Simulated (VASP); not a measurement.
A run of VASP 6.6.1 is set up as follows.

The input INCAR:

```
PREC     = Accurate       # precision mode
ENCUT    = 520            # plane-wave cutoff, eV
EDIFF    = 1E-6           # SCF threshold, eV
ISMEAR   = -1             # smearing method
SIGMA    = 0.05           # smearing width, eV
LREAL    = F              # projectors in reciprocal space
LASPH    = T              # aspherical terms in the spheres
NELM     = 100            # most SCF steps
ALGO     = Fast           # electronic algorithm
ISIF     = 2              # what is computed and relaxed
LWAVE    = F              # write WAVECAR
LCHARG   = F              # write CHGCAR
GGA      = PE             # functional
NBANDS   = 42             # bands
```

Contents of KPOINTS:

```
regular mesh
0
Gamma
  6 6 6
```

File POSCAR:

```
Os
1.0
    5.1057859893      0.0000000000      0.0000000000
    0.0000000000      4.6444956500      0.0000000000
   -1.3829965296      0.0000000000      4.9446198231
Os
8
Direct
    0.8620818000      0.1580433800      0.1386956200
    0.1379182000      0.6580433800      0.3613043800
    0.1379182000      0.8419566200      0.8613043800
    0.8620818000      0.3419566200      0.6386956200
    0.3933279900      0.1617895400      0.2959952400
    0.6066720100      0.6617895400      0.2040047600
    0.6066720100      0.8382104600      0.7040047600
    0.3933279900      0.3382104600      0.7959952400
```

Potentials or basis: VASP PAW PBE potentials, release 64 (Os).

Command:

```bash
$ cat potpaw_PBE.64/Os/POTCAR > POTCAR
$ mpirun -np 1 vasp_std > vasp.out
```

What does it give for the largest force?

0.042 eV/Å.

Predict the band gap on the k mesh.

zero (bands 32 and 33 overlap by 0.63 eV).

Stress tensor (GPa, compression positive):
```
3.90 0.00 0.36
0.00 3.32 0.00
0.36 0.00 3.49
```

Caveat: the cell stands under pressure; spin-orbit coupling is left out, which moves the levels of the heavy elements.

The PBE single point behind this (8 atoms in its input) took 11 min of wall time on one MPI rank of virtual AMD Turin. The host was shared, so the time is rough.
